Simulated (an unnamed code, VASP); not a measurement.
## One calculation of Nb, two programs

File INCAR:

```
SYSTEM = Nb
ALGO = Fast ; EDIFF = 1E-6
ENCUT = 520 ; ISIF = 2
ISMEAR = 0 ; LASPH = .TRUE.
LCHARG = .FALSE. ; LREAL = .FALSE.
LWAVE = .FALSE. ; NBANDS = 12
NELM = 80 ; PREC = Accurate
SIGMA = 0.15
```

KPOINTS

```
k-points
0
G
  22 22 22
  0 0 0
```

Contents of POSCAR:

```
Nb
1.0
   -1.5658369003      1.5658369003      1.8790042803
    1.5658369003     -1.5658369003      1.8790042803
    1.5658369003      1.5658369003     -1.8790042803
Nb
1
Direct
    0.0000000000      0.0000000000      0.0000000000
```

Input for the unnamed code:

```yaml
crystal:
  lattice:
    - [-1.5658369003, 1.5658369003, 1.8790042803]
    - [1.5658369003, -1.5658369003, 1.8790042803]
    - [1.5658369003, 1.5658369003, -1.8790042803]
  atoms:
    - { symbol: Nb, position: [0.0, 0.0, 0.0] }
basis:
  ecutwfc: 420
kpoints:
  mp_grid: { grid: [22, 22, 22] }
hamiltonian:
  xc: lda
scf:
  occupations: { method: gaussian, width: 0.15 }
output:
  forces: true
  stress: true
  eigenvalues: true
```

Alike in both runs: task single point; functional LDA; k mesh 22 × 22 × 22; occupations gaussian, width 0.15 eV; no spin polarisation.

|  | VASP | unnamed code |
| --- | --- | --- |
| version | VASP 6.6.1 | unnamed code |
| potentials or method | VASP PAW LDA potentials, release 64 (Nb_sv) | scalar-relativistic, plane waves, PAW |
| plane-wave cutoff (eV) | 520 | 420 |
| valence electrons in the cell | 13 | 13 |

```csv
,VASP,unnamed code,unnamed code less VASP
gap on the k mesh at the Fermi level (eV),none,none,-
pressure (GPa),-10.0,-9.8,+0.14
"traceless stress, the component that is largest in VASP (GPa)",-12.48,-12.48,+0.004
```

LDA's correlation is that of Perdew and Zunger in VASP and of Perdew and Wang (1992) in the unnamed code. A gap of «none» marks a metal or a gap that the smearing closes.
